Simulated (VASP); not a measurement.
Li2C, 3 atoms in the cell. It takes space group Fm-3m (No. 225, cubic). The conventional cell has a = 5.173 Å, b = 5.173 Å, c = 5.173 Å, α = 90.00°, β = 90.00°, γ = 90.00°. Li (site symmetry -43m) has 4 C at 2.24 Å and 6 Li at 2.59 Å within 3.0 Å. Within 3.0 Å of C (site symmetry m-3m) lie 8 Li at 2.24 Å. 

| Property | Result |
| --- | --- |
| Program | VASP 6.6.1 |
| Task | single point |
| Functional | PBE |
| Potentials or basis | VASP PAW PBE potentials, release 64 (Li_sv, C) |
| Cutoff | 520 eV |
| k mesh | 16 × 16 × 16 |
| Occupations | gaussian, width 0.1 eV |
| Spin | collinear spin |
| Starting moments | [0.0, 0.0, 1.17] μB |
| Dipole correction | no |
| Further INCAR settings | ALGO = Normal; EDIFF = 1e-07; NBANDS = 16 |

Potentials or basis: VASP PAW PBE potentials, release 64 (Li_sv, C).

Command:

```console
$ cat potpaw_PBE.64/Li_sv/POTCAR potpaw_PBE.64/C/POTCAR > POTCAR
$ mpirun -np 1 vasp_std > vasp.out
```

Hardware: 1 thread of Intel(R) Xeon(R) Platinum 8259CL CPU @ 2.50GHz (Skylake/Cascade Lake), with other jobs on the host.

Problem. Estimate the wall time of this run.

Solution. Wall time 2.6 min on 1 thread of Intel(R) Xeon(R) Platinum 8259CL CPU @ 2.50GHz (Skylake/Cascade Lake), on a shared host, peak memory 0.24 GiB. Counts: scf iterations 15, k points 145.
